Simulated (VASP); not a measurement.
Input of a VASP 6.6.1 run:

Contents of INCAR:

```
ALGO = Normal ; EDIFF = 1E-6
ENCUT = 500 ; GGA = PE
GGA_COMPAT = False ; ISIF = 2
ISMEAR = 0 ; LASPH = True
LCHARG = False ; LREAL = False
LWAVE = False ; NBANDS = 15
NELM = 120 ; PREC = Accurate
SIGMA = 0.1
```

KPOINTS

```
k-points
0
Gamma
  6 6 4
```

Contents of POSCAR:

```
SnH2
1.0
    3.3608383959      0.0000000000      0.0000000000
   -1.6804191980      2.9105714289      0.0000000000
    0.0000000000      0.0000000000      5.0891941058
Sn H
1 2
Direct
    0.0000000000      0.0000000000      0.0000000000
    0.0000000000      0.0000000000      0.4133415378
    0.0000000000      0.0000000000      0.5866584622
```

Potentials or basis: VASP PAW PBE potentials, release 64 (Sn_d, H).

Run with:

```bash
$ cat potpaw_PBE.64/Sn_d/POTCAR potpaw_PBE.64/H/POTCAR > POTCAR
$ mpirun -np 1 vasp_std > vasp.out
```

Task: What does it give for the pressure?

Result: -0.8 GPa.

Task: Estimate the largest force.

Result: 0.546 eV/Å.

Stress tensor (GPa, compression positive):
```
-2.46  0.00  0.00
 0.00 -2.46  0.00
 0.00  0.00  2.47
```

Run time: the PBE single point behind this (3 atoms in its input) took 31 s on one MPI rank of Intel Xeon 8259CL. The host was shared with other jobs, which can slow a run.
